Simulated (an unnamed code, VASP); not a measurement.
SiNi in VASP and in the unnamed code

The input POSCAR:

```
SiNi
1.0
    4.4648149096      0.0000000000      0.0000000000
    0.0000000000      4.4648149096      0.0000000000
    0.0000000000      0.0000000000      4.4648149096
Si Ni
4 4
Direct
    0.8314037190      0.8314037190      0.8314037190
    0.6685962810      0.1685962810      0.3314037190
    0.3314037190      0.6685962810      0.1685962810
    0.1685962810      0.3314037190      0.6685962810
    0.1494865697      0.1494865697      0.1494865697
    0.3505134303      0.8505134303      0.6494865697
    0.6494865697      0.3505134303      0.8505134303
    0.8505134303      0.6494865697      0.3505134303
```

Contents of INCAR.step1:

```
SYSTEM = SiNi
PREC = Accurate
ENCUT = 520
ISMEAR = 0
SIGMA = 0.15
LREAL = .False.
LASPH = .True.
NELM = 100
NBANDS = 38
GGA = PE
ALGO = Normal
EDIFF = 1E-4
LWAVE = .True.
LCHARG = .False.
```

INCAR.step2

```
SYSTEM = SiNi
PREC = Accurate
ENCUT = 520
EDIFF = 1E-6
ISMEAR = 0
SIGMA = 0.15
LREAL = .False.
LASPH = .True.
NELM = 100
ALGO = Normal
ISIF = 2
LWAVE = .False.
LCHARG = .False.
METAGGA = R2SCAN
LMIXTAU = .True.
NBANDS = 38
ISTART = 1
```

KPOINTS

```
Automatic mesh
0
Gamma
  10 10 10
  0 0 0
```

Input for the unnamed code:

```yaml
crystal:
  lattice:
    - [4.4648149096, 0.0, 0.0]
    - [0.0, 4.4648149096, 0.0]
    - [0.0, 0.0, 4.4648149096]
  atoms:
    - { symbol: Si, position: [0.831403719, 0.831403719, 0.831403719] }
    - { symbol: Si, position: [0.668596281, 0.168596281, 0.331403719] }
    - { symbol: Si, position: [0.331403719, 0.668596281, 0.168596281] }
    - { symbol: Si, position: [0.168596281, 0.331403719, 0.668596281] }
    - { symbol: Ni, position: [0.1494865697, 0.1494865697, 0.1494865697] }
    - { symbol: Ni, position: [0.3505134303, 0.8505134303, 0.6494865697] }
    - { symbol: Ni, position: [0.6494865697, 0.3505134303, 0.8505134303] }
    - { symbol: Ni, position: [0.8505134303, 0.6494865697, 0.3505134303] }
basis:
  ecutwfc: 500
kpoints:
  mp_grid: { grid: [10, 10, 10] }
hamiltonian:
  xc: r2scan
scf:
  occupations: { method: gaussian, width: 0.15 }
output:
  forces: true
  stress: true
  eigenvalues: true
```

Change from the starting cell: mode 21 (334.1 1/cm) frozen in, largest displacement +0.120 Å.

Alike in both runs: task single point; functional r2SCAN; k mesh 10 × 10 × 10; occupations gaussian, width 0.15 eV; no spin polarisation.

|  | VASP | unnamed code |
| --- | --- | --- |
| version | VASP 6.6.1 | unnamed code |
| potentials or method | VASP PAW PBE potentials, release 64 (Si, Ni) | scalar-relativistic, plane waves, PAW |
| plane-wave cutoff (eV) | 520 | 500 |
| valence electrons in the cell | 56 | 88 |

VASP gave:

* gap on the k mesh at the Fermi level (eV): none
* pressure (GPa): 2.4
* rms of the force components (eV/Å): 0.563

Problem. Which values does the unnamed code return?

Solution. gap on the k mesh at the Fermi level (eV): none; pressure (GPa): 2.3; rms of the force components (eV/Å): 0.561.

VASP's potentials were made for PBE, not for r2SCAN. Atom by atom the forces differ by 0.002 eV/Å (rms over components). A gap of «none» marks a metal or a gap that the smearing closes. VASP's potentials hold 56 valence electrons a cell and the unnamed code's 88, so a difference there can come from the potentials and not from the codes.

Time and hardware:

- unnamed code: 18 s of wall time on 2 threads of an AMD EPYC 9R45 (Zen 5), started by `dft run input.yaml --threads 2 --pin off --max-ram 5120MiB --backend cpu --events-out ev --progress --plain --runs-dir out`.

Each time is that of a single run on a shared host, so it is rough. A time includes anything else that the run computed. The unnamed code was a development build.
